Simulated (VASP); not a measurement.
Runs of VASP 6.6.1 on CdSe. The structure is cubic, space group F-43m (No. 216). Conventional cell: a = 6.136 Å, b = 6.136 Å, c = 6.136 Å, α = 90.00°, β = 90.00°, γ = 90.00°. Cd (site symmetry -43m) has 4 Se at 2.66 Å within 3.5 Å. Se (site symmetry -43m) has 4 Cd at 2.66 Å within 3.5 Å. 

```csv
task,level,potentials or basis,k mesh,cutoff (eV),GW scheme,GW iterations,cutoff of the response function,frequency points,empty bands,gap on the mesh (eV),pressure (GPa)
single point,PBE,"VASP PAW PBE potentials, release 64 (Cd, Se)",8 × 8 × 8,500,-,-,-,-,-,0.55,(c)
single point,LDA,"VASP PAW LDA potentials, release 64 (Cd, Se)",4 × 4 × 4,500,-,-,-,-,-,0.29,-2.6
single point,r2SCAN,"VASP PAW PBE potentials, release 64 (Cd, Se)",4 × 4 × 4,550,-,-,-,-,-,1.01,0.3
single point,PBEsol,"VASP PAW PBE potentials, release 64 (Cd, Se)",4 × 4 × 4,500,-,-,-,-,-,0.41,(b)
single point,PBEsol,"VASP PAW PBE potentials, release 64 (Cd, Se)",2 × 2 × 2,500,-,-,-,-,-,(a),2.6
```

Alike in all rows: no spin polarisation; cell as given; smearing gaussian 0.01 eV.

Estimate the missing entries.

(a) 0.25; (b) -0.8; (c) 1.7.

Caveats: some runs use coarse meshes; the PAW data sets were made with another functional, which shifts forces and pressure a little (some runs).

A k mesh can miss the band edges, and the runs leave out spin-orbit coupling on Cd, Se.

Wall times with 2 atoms in the input: LDA single point, 11 s; PBEsol single point (2 runs), 12 to 14 s each; PBE single point, 29 s; r2SCAN single point, 1.8 min. They ran on one MPI rank of Intel Xeon 8259CL. Launch command: `mpirun -np 1 vasp_std > vasp.out`. The times give a sense of scale, and aren't a controlled comparison. The hosts were shared with other jobs, which can slow a run.
